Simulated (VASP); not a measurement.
# Al (Im-3m) in VASP: single point with PBEsol

Aim: the single point of Al with PBEsol.

All numbers are computed with VASP 6.6.1; they aren't measurements. Logs are shortened: lines on timing, memory, paths and dates and some standing lists are left out, and cuts for length are marked.

**1. The cell of the first run**

It takes space group Im-3m (No. 229, cubic). Conventional cell: a = 3.214 Å, b = 3.214 Å, c = 3.214 Å, α = 90.00°, β = 90.00°, γ = 90.00°. Within 3.7 Å of Al (site symmetry m-3m) lie 14 Al at 2.78 to 3.21 Å.

This isn't the form of Al at room conditions, which is fcc.

**2. Single point, PBEsol**

INCAR reads:

```
SYSTEM = Al
ALGO = Normal
EDIFF = 1E-6
ENCUT = 500
GGA = PS
GGA_COMPAT = .False.
ISIF = 2
ISMEAR = 0
LASPH = .True.
LCHARG = .False.
LREAL = .False.
LWAVE = .False.
NBANDS = 8
NELM = 120
PREC = Accurate
SIGMA = 0.1
```

KPOINTS reads:

```
k-points
0
Gamma
  8 8 8
  0 0 0
```

POSCAR reads:

```
Al
1.0
   -1.6070005753      1.6070005753      1.6070005753
    1.6070005753     -1.6070005753      1.6070005753
    1.6070005753      1.6070005753     -1.6070005753
Al
1
Direct
    0.0000000000      0.0000000000      0.0000000000
```

Potentials or basis: VASP PAW PBE potentials, release 64 (Al).

The run is started by

```console
cat potpaw_PBE.64/Al/POTCAR > POTCAR
mpirun -np 1 vasp_std > vasp.out
```

OUTCAR:

```text
SYSTEM = Al
   EDIFF = 1E-6
   ENCUT = 500
   GGA = PS
   ISIF = 2
   ISMEAR = 0
   LASPH = .True.
   LREAL = .False.
   NELM = 120
   PREC = Accurate

 ion  position               nearest neighbor table
   1  0.000  0.000  0.000-

  LATTYP: Found a body centered cubic cell.
 ALAT       =     3.2140011506

  Lattice vectors:

 A1 = (  -1.6070005753,   1.6070005753,   1.6070005753)
 A2 = (   1.6070005753,  -1.6070005753,   1.6070005753)
 A3 = (   1.6070005753,   1.6070005753,  -1.6070005753)

Analysis of symmetry for initial positions (statically):
=====================================================================
 Subroutine PRICEL returns:
 Original cell was already a primitive cell.

 Routine SETGRP: Setting up the symmetry group for a
 body centered cubic supercell.

 Subroutine GETGRP returns: Found 48 space group operations
 (whereof 48 operations were pure point group operations)
 out of a pool of 48 trial point group operations.

The static configuration has the point symmetry O_h .

Analysis of symmetry for dynamics (positions and initial velocities):
=====================================================================
 Subroutine PRICEL returns:
 Original cell was already a primitive cell.

 Routine SETGRP: Setting up the symmetry group for a
 body centered cubic supercell.

 Subroutine GETGRP returns: Found 48 space group operations
 (whereof 48 operations were pure point group operations)
 out of a pool of 48 trial point group operations.

The dynamic configuration has the point symmetry O_h .

 Subroutine INISYM returns: Found 48 space group operations
 (whereof 48 operations are pure point group operations),
 and found     1 'primitive' translations

----------------------------------------------------------------------------------------

                                     Primitive cell

  volume of cell :      16.6000

  direct lattice vectors                    reciprocal lattice vectors
    -1.607000575  1.607000575  1.607000575     0.000000000  0.311138657  0.311138657
     1.607000575 -1.607000575  1.607000575     0.311138657  0.000000000  0.311138657
     1.607000575  1.607000575 -1.607000575     0.311138657  0.311138657  0.000000000

  length of vectors
     2.783406644  2.783406644  2.783406644     0.440016508  0.440016508  0.440016508

  position of ions in fractional coordinates (direct lattice)
     0.000000000  0.000000000  0.000000000

  ion indices of the primitive-cell ions
   primitive index   ion index
                 1           1

----------------------------------------------------------------------------------------

 KPOINTS: k-points

Automatic generation of k-mesh.
 Grid dimensions read from file:
 generate k-points for:    8    8    8

 Generating k-lattice:

  Cartesian coordinates                     Fractional coordinates (reciprocal lattice)
     0.000000000  0.038892332  0.038892332     0.125000000  0.000000000  0.000000000
     0.038892332  0.000000000  0.038892332     0.000000000  0.125000000  0.000000000
     0.038892332  0.038892332  0.000000000     0.000000000  0.000000000  0.125000000

  Length of vectors
     0.055002063  0.055002063  0.055002063

  Shift w.r.t. Gamma in fractional coordinates (k-lattice)
     0.000000000  0.000000000  0.000000000

 Subroutine IBZKPT returns following result:
 ===========================================

 Found     29 irreducible k-points:

 Following reciprocal coordinates:
            Coordinates               Weight
  0.000000  0.000000  0.000000      1.000000
  0.125000  0.000000  0.000000     12.000000
  0.250000  0.000000  0.000000     12.000000
  0.375000  0.000000  0.000000     12.000000
  0.500000  0.000000  0.000000      6.000000
  0.125000  0.125000  0.000000     24.000000
[... 16 lines left out ...]
 -0.250000  0.250000  0.250000      6.000000
 -0.375000  0.375000  0.250000     24.000000
 [... further k-points ...]
   k-points           NKPTS =     29   k-points in BZ     NKDIM =     29   number of bands    NBANDS=      8
   number of dos      NEDOS =    301   number of ions     NIONS =      1
   total plane-waves  NPLWV =   8000
   dimension x,y,z NGX =    20 NGY =   20 NGZ =   20
   dimension x,y,z NGXF=    40 NGYF=   40 NGZF=   40
   ions per type =               1
   NGX,Y,Z   is equivalent  to a cutoff of  11.95, 11.95, 11.95 a.u.
   NGXF,Y,Z  is equivalent  to a cutoff of  23.89, 23.89, 23.89 a.u.
 SYSTEM =  Al
   PREC   = accura    normal or accurate (medium, high low for compatibility)
   ISTART =      0    job   : 0-new  1-cont  2-samecut
   ICHARG =      2    charge: 1-file 2-atom 10-const
   ISPIN  =      1    spin polarized calculation?
   LNONCOLLINEAR =      F non collinear calculations
   LSORBIT =      F    spin-orbit coupling
   LASPH  =      T    aspherical Exc in radial PAW
   ENCUT  =  500.0 eV  36.75 Ry    6.06 a.u.   5.07  5.07  5.07*2*pi/ulx,y,z
   NELM   =    120;   NELMIN=  2; NELMDL= -5     # of ELM steps
   EDIFF  = 0.1E-05   stopping-criterion for ELM
   LREAL  =      F    real-space projection
   EDIFFG = 0.1E-04   stopping-criterion for IOM
   NSW    =      0    number of steps for IOM
   IBRION =     -1    ionic relax: 0-MD 1-quasi-New 2-CG
   NFREE  =      0    steps in history (QN), initial steepest desc. (CG)
   ISIF   =      2    stress and relaxation
   ISYM   =      2    0-nonsym 1-usesym 2-fastsym
   POTIM  = 0.5000    time-step for ionic-motion
   TEBEG  =    0.0;   TEEND  =   0.0 temperature during run
   PSTRESS=    0.0 pullay stress
   NELECT =       3.0000    total number of electrons
   NUPDOWN=      -1.0000    fix difference up-down
   EMIN   =  10.00;   EMAX   =-10.00  energy-range for DOS
   EFERMI =   0.00;   METHOD = LEGACY
   ISMEAR =     0;   SIGMA  =   0.10  broadening in eV -4-tet -1-fermi 0-gaus
   EFERMI_NEDOS =   21; number of points for ismear=-14 and -15
   IALGO  =     38    algorithm
   IMIX   =      4    mixing-type and parameters
     AMIX     =   0.40;   BMIX     =  1.00
     AMIX_MAG =   1.60;   BMIX_MAG =  1.00
  volume/ion in A,a.u.               =      16.60       112.02
  Fermi-wavevector in a.u.,A,eV,Ry     =   0.925577  1.749087 11.656013  0.856693
  Thomas-Fermi vector in A             =   2.051446
   LORBIT       =      0    0 simple, 1 ext, 2 COOP (PROOUT), +10 PAW based schemes
   GGA     = PS    functional components
   LHFCALC =     F    Hartree Fock is set to
   AEXX    =    0.0000 exact exchange contribution
   IVDW    =     0    specifies the selected vdW correction
   LEPSILON=     F    determine dielectric tensor
   LRPA    =     F    only Hartree local field effects (RPA)
 non-spin polarized calculation
 Gauss-broadening in eV      SIGMA  =   0.10
  energy-cutoff  :      500.00
  volume of cell :       16.60
 maximum number of plane-waves:       429
   NGX = 11   NGY = 11   NGZ = 11

 number of electron       3.0000000 magnetization

 Free energy of the ion-electron system (eV)
  ---------------------------------------------------
  ext. energy  EPLUGINS =         0.00000000
  ---------------------------------------------------
  free energy    TOTEN  =        -3.95713649 eV

  energy without entropy =       -3.95229870  energy(sigma->0) =       -3.95471759

 E-fermi :   8.0140     XC(G=0): -10.2383

 val. band max:        7.9626695444   @ k =   0.2500   0.2500   0.1250
 cond. band min:       8.0442512918   @ k =  -0.3750   0.3750   0.1250
 fundamental gap:      0.0815817474
 Fermi energy:         8.0140106226

 k-point     1 :       0.0000    0.0000    0.0000
  band No.  band energies     occupation
      1      -3.1961      2.00000
      2      21.0942      0.00000
      3      21.0942      0.00000
      4      21.0942      0.00000
      5      22.4799      0.00000
      6      22.4799      0.00000
      7      22.4799      0.00000
      8      24.1267      0.00000

 k-point     2 :       0.1250    0.0000    0.0000
  band No.  band energies     occupation
      1      -2.7488      2.00000
      2      17.2391      0.00000
      3      19.1648      0.00000
      4      19.6879      0.00000
      5      21.0993      0.00000
      6      22.2156      0.00000
      7      23.8329      0.00000
      8      24.3623      0.00000

 k-point     3 :       0.2500    0.0000    0.0000
  band No.  band energies     occupation
      1      -1.4152      2.00000
      2      12.1664      0.00000
      3      17.4063      0.00000
      4      17.7935      0.00000
      5      19.3277      0.00000
      6      20.6774      0.00000
      7      25.3758      0.00000
      8      25.5166      0.00000

 k-point     4 :       0.3750    0.0000    0.0000
  band No.  band energies     occupation
      1       0.7799      2.00000
      2       7.6352      2.00000
      3      16.3487      0.00000
      4      16.5529      0.00000
      5      18.1945      0.00000
      6      19.6232      0.00000
      7      27.0320      0.00000
      8      27.7685      0.00000

 k-point     5 :       0.5000    0.0000    0.0000
  band No.  band energies     occupation
      1       3.5925      2.00000
      2       4.0374      2.00000
      3      15.9971      0.00000
      4      16.1304      0.00000
      5      17.8117      0.00000
      6      19.2471      0.00000
      7      28.4731      0.00000
      8      29.7438      0.00000

 k-point     6 :       0.1250    0.1250    0.0000
  band No.  band energies     occupation
      1      -1.8583      2.00000
      2      14.7543      0.00000
      3      15.1265      0.00000
      4      18.0143      0.00000
      5      21.6287      0.00000
      6      21.7520      0.00000
      7      24.7376      0.00000
      8      25.1097      0.00000

 k-point     7 :       0.2500    0.1250    0.0000
  band No.  band energies     occupation
      1      -0.0940      2.00000
      2      10.1109      0.00000
      3      13.3742      0.00000
      4      16.5627      0.00000
      5      20.3119      0.00000
      6      22.5273      0.00000
      7      24.5368      0.00000
      8      28.1779      0.00000

 k-point     8 :       0.3750    0.1250    0.0000
  band No.  band energies     occupation
      1       2.5080      2.00000
      2       5.9562      2.00000
      3      12.5617      0.00000
      4      15.8047      0.00000
      5      19.5530      0.00000
      6      22.4500      0.00000
      7      26.1141      0.00000
      8      28.7940      0.00000

 k-point     9 :       0.2500    0.2500    0.0000
  band No.  band energies     occupation
      1       2.0799      2.00000
      2       8.5803      0.00000
      3       9.2218      0.00000
      4      15.4799      0.00000
      5      21.9809      0.00000
      6      22.3992      0.00000
      7      27.0084      0.00000
      8      28.1284      0.00000

 k-point    10 :       0.3750    0.2500    0.0000
  band No.  band energies     occupation
      1       4.8383      2.00000
      2       5.3215      2.00000
      3       8.5323      0.00000
      4      15.0997      0.00000
      5      21.8351      0.00000
      6      24.6069      0.00000
      7      24.7797      0.00000
      8      28.8653      0.00000
[... 78 lines left out ...]
 k-point    18 :      -0.2500    0.3750    0.1250
  band No.  band energies     occupation
      1       0.7803      2.00000
      2      10.6377      0.00000
      3      11.1783      0.00000
      4      17.5223      0.00000
      5      18.1189      0.00000
      6      20.7266      0.00000
      7      25.9386      0.00000
      8      27.0875      0.00000

 k-point    19 :       0.5000    0.5000    0.1250
  band No.  band energies     occupation
      1       4.0079      2.00000
      2       4.4742      2.00000
      3      13.2873      0.00000
      4      15.5800      0.00000
      5      19.6465      0.00000
      6      21.4481      0.00000
      7      24.0119      0.00000
      8      25.7890      0.00000

 k-point    20 :      -0.3750    0.5000    0.1250
  band No.  band energies     occupation
      1       3.3640      2.00000
      2       6.7839      2.00000
      3      10.1267      0.00000
      4      17.0162      0.00000
      5      19.4576      0.00000
      6      20.6190      0.00000
      7      23.2194      0.00000
      8      27.4162      0.00000

 k-point    21 :      -0.3750   -0.3750    0.1250
  band No.  band energies     occupation
      1       6.0850      2.00000
      2       6.0850      2.00000
      3       6.9536      2.00000
      4      18.9216      0.00000
      5      19.5382      0.00000
      6      19.5382      0.00000
      7      21.1483      0.00000
      8      31.5127      0.00000

 k-point    22 :       0.2500    0.2500    0.2500
  band No.  band energies     occupation
      1       6.9175      2.00000
      2       6.9175      2.00000
      3       6.9175      2.00000
      4       8.2531      0.00072
      5      29.6344      0.00000
      6      29.6344      0.00000
      7      30.7370      0.00000
      8      30.7370      0.00000

 k-point    23 :      -0.2500    0.2500    0.2500
  band No.  band energies     occupation
      1       0.3442      2.00000
      2      12.8837      0.00000
      3      12.8837      0.00000
      4      14.4553      0.00000
      5      15.8615      0.00000
      6      24.5775      0.00000
      7      25.7613      0.00000
      8      26.7356      0.00000

 k-point    24 :      -0.3750    0.3750    0.2500
  band No.  band energies     occupation
      1       2.5116      2.00000
      2       9.2342      0.00000
      3      11.7069      0.00000
      4      13.7945      0.00000
      5      16.3749      0.00000
      6      22.2888      0.00000
      7      24.3467      0.00000
      8      27.3226      0.00000

 [... further k-points ...]

------------------------ aborting loop because EDIFF is reached ----------------------------------------

  FORCE on cell =-STRESS in cart. coord.  units (eV):
  Direction    XX          YY          ZZ          XY          YZ          ZX
  --------------------------------------------------------------------------------------
  -------------------------------------------------------------------------------------
  Total        0.0449183      0.0449183      0.0449183     -0.0000000     -0.0000000     -0.0000000
  in kB        4.3353680      4.3353680      4.3353680     -0.0000000     -0.0000000     -0.0000000
  external PRESSURE =       4.3353680 kB  Pullay stress =       0.0000000 kB

 VOLUME and BASIS-vectors are now :
 -----------------------------------------------------------------------------
  energy-cutoff  :      500.00
  volume of cell :       16.60
      direct lattice vectors                 reciprocal lattice vectors
    -1.607000575  1.607000575  1.607000575     0.000000000  0.311138657  0.311138657
     1.607000575 -1.607000575  1.607000575     0.311138657  0.000000000  0.311138657
     1.607000575  1.607000575 -1.607000575     0.311138657  0.311138657  0.000000000

 POSITION                                       TOTAL-FORCE (eV/Angst)
 -----------------------------------------------------------------------------------
      0.00000      0.00000      0.00000         0.000000      0.000000      0.000000
 -----------------------------------------------------------------------------------
    total drift:                                0.000000      0.000000      0.000000

  FREE ENERGIE OF THE ION-ELECTRON SYSTEM (eV)
  ---------------------------------------------------
  free  energy   TOTEN  =        -3.9571364854 eV

  energy  without entropy=       -3.9522987015  energy(sigma->0) =       -3.95471759
```

It took 3.8 s on 1 thread of Intel Xeon (Emerald Rapids), shared host; peak memory 0.12 GiB.

Results:

* Free energy: -3.9571 eV
* Pressure: 0.4 GPa
* Band gap on the k mesh: zero (an odd number of electrons rules out a gap without spin polarisation)

Caveat: the PAW data sets were made with another functional, which shifts forces and pressure a little.

The gap in the log of VASP goes by the Fermi energy; the results here count the filled bands.